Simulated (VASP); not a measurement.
# MgS (I4/mmm) in VASP: a series of runs, part 2 of 2

VASP 6.6.1. Earlier steps stand in the parts before.

**5. Single point, PBEsol (strain +0.040 along x and y, -0.080 along z)**

The input, INCAR:

```
  PREC = Accurate
  ENCUT = 600
  EDIFF = 1E-6
  ISMEAR = 0
  SIGMA = 0.05
  LREAL = F
  LASPH = T
  NELM = 120
  ALGO = Normal
  ISIF = 2
  LWAVE = F
  LCHARG = F
  GGA = PS
  NBANDS = 11
  GGA_COMPAT = F
```

The input, KPOINTS:

```
regular mesh
0
Gamma
  8 8 8
```

The input, POSCAR:

```
MgS
1.0
    0.0000000000      2.7057160000      2.3935180000
    2.7057160000      0.0000000000      2.3935180000
    2.7057160000      2.7057160000      0.0000000000
Mg S
1 1
Direct
    0.0000000000      0.0000000000      0.0000000000
    0.5000000000      0.5000000000      0.5000000000
```

Potentials or basis: VASP PAW PBE potentials, release 64 (Mg, S).

Run with:

```bash
> cat potpaw_PBE.64/Mg/POTCAR potpaw_PBE.64/S/POTCAR > POTCAR
> mpirun -np 1 vasp_std > vasp.out
```

OUTCAR:

```text
PREC = Accurate
   ENCUT = 600
   EDIFF = 1E-6
   ISMEAR = 0
   LREAL = F
   LASPH = T
   NELM = 120
   ISIF = 2
   GGA = PS

 ion  position               nearest neighbor table
   1  0.000  0.000  0.000-   2 2.39   2 2.39   2 2.71   2 2.71   2 2.71   2 2.71
   2  0.500  0.500  0.500-   1 2.39   1 2.39   1 2.71   1 2.71   1 2.71   1 2.71

  LATTYP: Found a body centered tetragonal cell.
 ALAT       =     3.8264602631
 C/A-ratio  =     1.2510350744

  Lattice vectors:

[... 523 lines left out ...]

------------------------ aborting loop because EDIFF is reached ----------------------------------------

  FORCE on cell =-STRESS in cart. coord.  units (eV):
  Direction    XX          YY          ZZ          XY          YZ          ZX
  --------------------------------------------------------------------------------------
  -------------------------------------------------------------------------------------
  Total       -0.7913681     -0.7913681      2.8228866      0.0000000      0.0000000      0.0000000
  in kB      -36.1791188    -36.1791188    129.0544261      0.0000000      0.0000000      0.0000000
  external PRESSURE =      18.8987295 kB  Pullay stress =       0.0000000 kB

 VOLUME and BASIS-vectors are now :
 -----------------------------------------------------------------------------
  energy-cutoff  :      600.00
  volume of cell :       35.05
      direct lattice vectors                 reciprocal lattice vectors
     0.000000000  2.705716000  2.393518000    -0.184793970  0.184793970  0.208897531
     2.705716000  0.000000000  2.393518000     0.184793970 -0.184793970  0.208897531
     2.705716000  2.705716000  0.000000000     0.184793970  0.184793970 -0.208897531

 POSITION                                       TOTAL-FORCE (eV/Angst)
 -----------------------------------------------------------------------------------
      0.00000      0.00000      0.00000         0.000000      0.000000      0.000000
      2.70572      2.70572      2.39352        -0.000000     -0.000000      0.000000
 -----------------------------------------------------------------------------------
    total drift:                               -0.000000     -0.000000      0.000000

  FREE ENERGIE OF THE ION-ELECTRON SYSTEM (eV)
  ---------------------------------------------------
  free  energy   TOTEN  =        -8.9388467101 eV

  energy  without entropy=       -8.9388467101  energy(sigma->0) =       -8.93884671
```

OSZICAR:

```text
N       E                     dE             d eps       ncg     rms          rms(c)
DAV:   1     0.239951190121E+02    0.23995E+02   -0.39022E+03  1322   0.674E+02
DAV:   2    -0.782332358507E+01   -0.31818E+02   -0.29780E+02  1669   0.105E+02
DAV:   3    -0.932286242148E+01   -0.14995E+01   -0.14973E+01  1596   0.245E+01
DAV:   4    -0.933233681882E+01   -0.94744E-02   -0.94734E-02  1578   0.229E+00
DAV:   5    -0.933241955696E+01   -0.82738E-04   -0.82737E-04  1624   0.212E-01    0.422E+00
DAV:   6    -0.898583323929E+01    0.34659E+00   -0.72786E-01  1448   0.333E+00    0.318E+00
DAV:   7    -0.894168698461E+01    0.44146E-01   -0.19725E-01  1565   0.188E+00    0.200E+00
DAV:   8    -0.893912601609E+01    0.25610E-02   -0.10691E-02  1430   0.600E-01    0.791E-01
DAV:   9    -0.893885515301E+01    0.27086E-03   -0.68716E-04  1481   0.145E-01    0.285E-01
DAV:  10    -0.893884697159E+01    0.81814E-05   -0.14205E-04  1513   0.554E-02    0.662E-03
DAV:  11    -0.893884671014E+01    0.26145E-06   -0.36103E-06  1514   0.107E-02
   1 F= -.89388467E+01 E0= -.89388467E+01  d E =-.143639E-13
```

It took 19 s on 1 thread of Intel Xeon 8481C, shared host; peak memory 0.19 GiB.

What came out:

```yaml
Free_energy: -8.9388 eV
Pressure: 1.9 GPa
Band_gap_on_the_k_mesh: 2.33 eV (least direct gap 3.44 eV)
```

Stress tensor (GPa, compression positive):
```
-3.62  0.00  0.00
 0.00 -3.62  0.00
 0.00  0.00 12.91
```

Levels at points of the mesh, in eV from the valence-band top:
```tsv
k point	band 2	band 3	band 4	band 5	band 6	band 7
(0.00, 0.00, 0.00)	-0.61	0.00	0.00	3.44	7.35	7.35
(0.50, 0.00, 0.00)	-5.12	-0.97	-0.69	4.07	6.03	7.70
(0.50, 0.50, 0.00)	-4.32	-2.27	-2.27	2.33	3.76	12.47
(0.50, 0.00, 0.50)	-4.53	-2.21	-1.18	2.87	4.29	11.26
```

Caveat: the cell differs from its parent crystal (strain +0.040 along x and y, -0.080 along z); the stress differs along the axes, from -4 to 13 GPa; the PAW data sets were made with another functional, which shifts forces and pressure a little.

**6. Single point, PBEsol (strain +0.080 along x and y, +0.000 along z)**

The input, INCAR:

```
SYSTEM = MgS
ALGO = Normal ; EDIFF = 1E-6
ENCUT = 600 ; GGA = PS
GGA_COMPAT = .FALSE. ; ISIF = 2
ISMEAR = 0 ; LASPH = .TRUE.
LCHARG = .FALSE. ; LREAL = .FALSE.
LWAVE = .FALSE. ; NBANDS = 11
NELM = 120 ; PREC = Accurate
SIGMA = 0.05
```

The input, KPOINTS:

```
k-points
0
G
  8 8 8
  0 0 0
```

The input, POSCAR:

```
MgS
1.0
    0.0000000000      2.8097820000      2.6016500000
    2.8097820000      0.0000000000      2.6016500000
    2.8097820000      2.8097820000      0.0000000000
Mg S
1 1
Direct
    0.0000000000      0.0000000000      0.0000000000
    0.5000000000      0.5000000000      0.5000000000
```

Potentials or basis: VASP PAW PBE potentials, release 64 (Mg, S).

Run with:

```bash
> cat potpaw_PBE.64/Mg/POTCAR potpaw_PBE.64/S/POTCAR > POTCAR
> mpirun -np 1 vasp_std > vasp.out
```

OUTCAR:

```text
SYSTEM = MgS
   EDIFF = 1E-6
   ENCUT = 600
   GGA = PS
   ISIF = 2
   ISMEAR = 0
   LASPH = .TRUE.
   LREAL = .FALSE.
   NELM = 120
   PREC = Accurate

 ion  position               nearest neighbor table
   1  0.000  0.000  0.000-   2 2.60   2 2.60   2 2.81   2 2.81   2 2.81   2 2.81
   2  0.500  0.500  0.500-   1 2.60   1 2.60   1 2.81   1 2.81   1 2.81   1 2.81

  LATTYP: Found a body centered tetragonal cell.
 ALAT       =     3.9736318117
 C/A-ratio  =     1.3094570022

  Lattice vectors:

 A1 = (   0.0000000000,  -2.8097820000,  -2.6016500000)
 A2 = (   0.0000000000,   2.8097820000,  -2.6016500000)
 A3 = (   2.8097820000,   0.0000000000,   2.6016500000)

Analysis of symmetry for initial positions (statically):
=====================================================================
 Subroutine PRICEL returns:
 Original cell was already a primitive cell.

 Routine SETGRP: Setting up the symmetry group for a
 body centered tetragonal supercell.

 Subroutine GETGRP returns: Found 16 space group operations
 (whereof 16 operations were pure point group operations)
 out of a pool of 16 trial point group operations.

The static configuration has the point symmetry D_4h.

Analysis of symmetry for dynamics (positions and initial velocities):
=====================================================================
 Subroutine PRICEL returns:
 Original cell was already a primitive cell.

 Routine SETGRP: Setting up the symmetry group for a
 body centered tetragonal supercell.

 Subroutine GETGRP returns: Found 16 space group operations
 (whereof 16 operations were pure point group operations)
 out of a pool of 16 trial point group operations.

The dynamic configuration has the point symmetry D_4h.

 Subroutine INISYM returns: Found 16 space group operations
 (whereof 16 operations are pure point group operations),
 and found     1 'primitive' translations

----------------------------------------------------------------------------------------

[... 120 lines left out ...]
   IVDW    =     0    specifies the selected vdW correction
   LEPSILON=     F    determine dielectric tensor
   LRPA    =     F    only Hartree local field effects (RPA)
 non-spin polarized calculation
 Gauss-broadening in eV      SIGMA  =   0.05
  energy-cutoff  :      600.00
  volume of cell :       41.08
 maximum number of plane-waves:      1385
   NGX = 15   NGY = 15   NGZ = 15

 number of electron       8.0000001 magnetization

 Free energy of the ion-electron system (eV)
  ---------------------------------------------------
  ext. energy  EPLUGINS =         0.00000000
  ---------------------------------------------------
  free energy    TOTEN  =        -8.83996572 eV

  energy without entropy =       -8.83996572  energy(sigma->0) =       -8.83996572

 E-fermi :   2.7614     XC(G=0):  -9.2084

 val. band max:        2.5190818321   @ k =   0.0000   0.0000   0.0000
 cond. band min:       4.6599005242   @ k =   0.5000   0.5000   0.0000
 fundamental gap:      2.1408186921
 Fermi energy:         2.7614445869

 k-point     1 :       0.0000    0.0000    0.0000
  band No.  band energies     occupation
      1      -9.5004      2.00000
      2       2.1464      2.00000
      3       2.5191      2.00000
      4       2.5191      2.00000
      5       4.9340      0.00000
      6      10.1046      0.00000
      7      10.1046      0.00000
      8      10.8165      0.00000
      9      12.0298      0.00000
     10      12.9022      0.00000
     11      13.6262      0.00000
[... 309 lines left out ...]
 k-point    24 :       0.3750    0.0000    0.1250
  band No.  band energies     occupation
      1      -8.7665      2.00000
      2      -0.8247      2.00000
      3       1.6176      2.00000
      4       1.8324      2.00000
      5       7.1612      0.00000
      6       8.4129      0.00000
      7       9.8774      0.00000
      8      10.4520      0.00000
      9      12.9441      0.00000
     10      14.3965      0.00000
     11      14.5681      0.00000

 [... further k-points ...]

------------------------ aborting loop because EDIFF is reached ----------------------------------------

  FORCE on cell =-STRESS in cart. coord.  units (eV):
  Direction    XX          YY          ZZ          XY          YZ          ZX
  --------------------------------------------------------------------------------------
  -------------------------------------------------------------------------------------
  Total       -2.5349568     -2.5349568     -1.6866620      0.0000000      0.0000000      0.0000000
  in kB      -98.8682897    -98.8682897    -65.7831305      0.0000000      0.0000000      0.0000000
  external PRESSURE =     -87.8399033 kB  Pullay stress =       0.0000000 kB

 VOLUME and BASIS-vectors are now :
 -----------------------------------------------------------------------------
  energy-cutoff  :      600.00
  volume of cell :       41.08
      direct lattice vectors                 reciprocal lattice vectors
     0.000000000  2.809782000  2.601650000    -0.177949748  0.177949748  0.192185728
     2.809782000  0.000000000  2.601650000     0.177949748 -0.177949748  0.192185728
     2.809782000  2.809782000  0.000000000     0.177949748  0.177949748 -0.192185728

 POSITION                                       TOTAL-FORCE (eV/Angst)
 -----------------------------------------------------------------------------------
      0.00000      0.00000      0.00000        -0.000000      0.000000      0.000000
      2.80978      2.80978      2.60165         0.000000     -0.000000     -0.000000
 -----------------------------------------------------------------------------------
    total drift:                               -0.000000     -0.000000      0.000000

  FREE ENERGIE OF THE ION-ELECTRON SYSTEM (eV)
  ---------------------------------------------------
  free  energy   TOTEN  =        -8.8399657208 eV

  energy  without entropy=       -8.8399657208  energy(sigma->0) =       -8.83996572
```

OSZICAR:

```text
N       E                     dE             d eps       ncg     rms          rms(c)
DAV:   1     0.246546400695E+02    0.24655E+02   -0.37927E+03  1322   0.661E+02
DAV:   2    -0.744354550440E+01   -0.32098E+02   -0.30047E+02  1620   0.991E+01
DAV:   3    -0.927441110872E+01   -0.18309E+01   -0.18266E+01  1605   0.260E+01
DAV:   4    -0.928733820703E+01   -0.12927E-01   -0.12925E-01  1534   0.263E+00
DAV:   5    -0.928746496938E+01   -0.12676E-03   -0.12676E-03  1630   0.265E-01    0.361E+00
DAV:   6    -0.888990839271E+01    0.39756E+00   -0.95331E-01  1463   0.352E+00    0.262E+00
DAV:   7    -0.884510082501E+01    0.44808E-01   -0.19210E-01  1595   0.175E+00    0.175E+00
DAV:   8    -0.884039559882E+01    0.47052E-02   -0.15393E-02  1415   0.715E-01    0.767E-01
DAV:   9    -0.883998755927E+01    0.40804E-03   -0.95309E-04  1490   0.158E-01    0.345E-01
DAV:  10    -0.883996352843E+01    0.24031E-04   -0.16798E-04  1539   0.575E-02    0.632E-02
DAV:  11    -0.883996564733E+01   -0.21189E-05   -0.88129E-06  1542   0.141E-02    0.142E-02
DAV:  12    -0.883996572076E+01   -0.73430E-07   -0.16309E-07   877   0.264E-03
   1 F= -.88399657E+01 E0= -.88399657E+01  d E =-.688681E-14
```

stdout:

```text
POSCAR found type information on POSCAR MgS
 POSCAR found :  2 types and       2 ions
 scaLAPACK will be used
 -----------------------------------------------------------------------------
|                                                                             |
|                                                                             |
|     You enforced a specific xc type in the INCAR file but a different       |
|     I HOPE YOU KNOW WHAT YOU ARE DOING!                                     |
|                                                                             |
 -----------------------------------------------------------------------------

 LDA part: xc-table for (Slater+PW92), standard interpolation
 POSCAR, INCAR and KPOINTS ok, starting setup
 FFT: planning ... GRIDC
 FFT: planning ... GRID_SOFT
 FFT: planning ... GRID
 WAVECAR not read
 entering main loop
```

Wall time 26 s (1 thread of Intel Xeon 8481C, shared host); peak memory 0.19 GiB.

What came out:

```
Free energy            : -8.8400 eV
Pressure               : -8.8 GPa
Band gap on the k mesh : 2.14 eV (least direct gap 2.41 eV)
```

Caveat: the cell differs from its parent crystal (strain +0.080 along x and y, +0.000 along z); the cell stands under tension; the PAW data sets were made with another functional, which shifts forces and pressure a little. A k mesh can miss the band edges.

**7. Summary**

```csv
cell,gap on the mesh (eV),pressure (GPa)
"a = 3.691, b = 3.691, c = 3.974 Å, angles 57.4, 57.4, 65.1°, 2 atoms",2.21,-1.9
"a = 3.901, b = 3.901, c = 3.974 Å, angles 59.4, 59.4, 61.2°, 2 atoms",2.16,-10.6
"a = 3.682, b = 3.682, c = 3.826 Å, angles 58.7, 58.7, 62.6°, 2 atoms",2.34,-2.7
"a = 3.612, b = 3.612, c = 3.826 Å, angles 58.0, 58.0, 64.0°, 2 atoms",2.33,1.9
"a = 3.829, b = 3.829, c = 3.974 Å, angles 58.7, 58.7, 62.5°, 2 atoms",2.14,-8.8
```

Alike in all rows: task single point; level PBEsol; potentials or basis VASP PAW PBE potentials, release 64 (Mg, S); no spin polarisation; k mesh 8 × 8 × 8; cutoff (eV) 600; smearing gaussian 0.05 eV.

Caveats: the PAW data sets were made with another functional, which shifts forces and pressure a little; the cell stands under tension (at least some runs); the stress differs along the axes, from -7 to 9 GPa (at least some runs); the stress differs along the axes, from -5 to 2 GPa (at least some runs); the stress differs along the axes, from -4 to 13 GPa (at least some runs).

Total energies depend on the potentials used, so only differences within one code and one set of settings carry meaning.
